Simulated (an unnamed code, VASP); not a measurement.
# Si2W: VASP beside the unnamed code

```xyz
3
Lattice="-1.6165 1.6165 3.7732 1.6165 -1.6165 3.7732 1.6165 1.6165 -3.7732" Properties=species:S:1:pos:R:3 pbc="T T T"
Si    0.0000    0.0000    2.7682
Si    0.0000    0.0000    4.7781
W     0.0000    0.0000    0.0000
```

Alike in both runs: task single point; functional LDA; k mesh 18 × 18 × 18; occupations gaussian, width 0.15 eV; no spin polarisation.

|  | VASP | unnamed code |
| --- | --- | --- |
| version | VASP 6.6.1 | unnamed code |
| potentials or method | VASP PAW LDA potentials, release 64 (Si, W_sv) | scalar-relativistic, plane waves, PAW |
| plane-wave cutoff (eV) | 520 | 420 |
| valence electrons in the cell | 22 | 22 |

```csv
,VASP,unnamed code,unnamed code less VASP
gap on the k mesh at the Fermi level (eV),none,none,-
pressure (GPa),23.0,22.5,-0.59
"traceless stress, the component that is largest in VASP (GPa)",33.19,33.60,+0.412
rms of the force components (eV/Å),4.502,4.514,+0.0118
```

The unnamed code warns that its potentials were made for another functional, while VASP's fit it. LDA's correlation is that of Perdew and Zunger in VASP and of Perdew and Wang (1992) in the unnamed code. Atom by atom the forces differ by 0.012 eV/Å (rms over components). A gap of «none» marks a metal or a gap that the smearing closes.

Neither program's run includes spin-orbit coupling.

Cost of the runs:

|  | VASP | unnamed code |
| --- | --- | --- |
| wall time | not given | 20 s |
| run on | 1 core | 2 threads |
| processor | Intel Xeon 6975P-C (Granite Rapids) | Arm Neoverse N1 |
| launch command | `mpirun -np 1 vasp_std > vasp.out` | `dft run input.yaml --threads 2 --pin off --max-ram 4096MiB --backend cpu --events-out ev --progress --plain --runs-dir out` |

Each time is that of a single run on a host shared with other jobs, which can slow it. A time includes anything else that the run computed. The unnamed code was a development build.
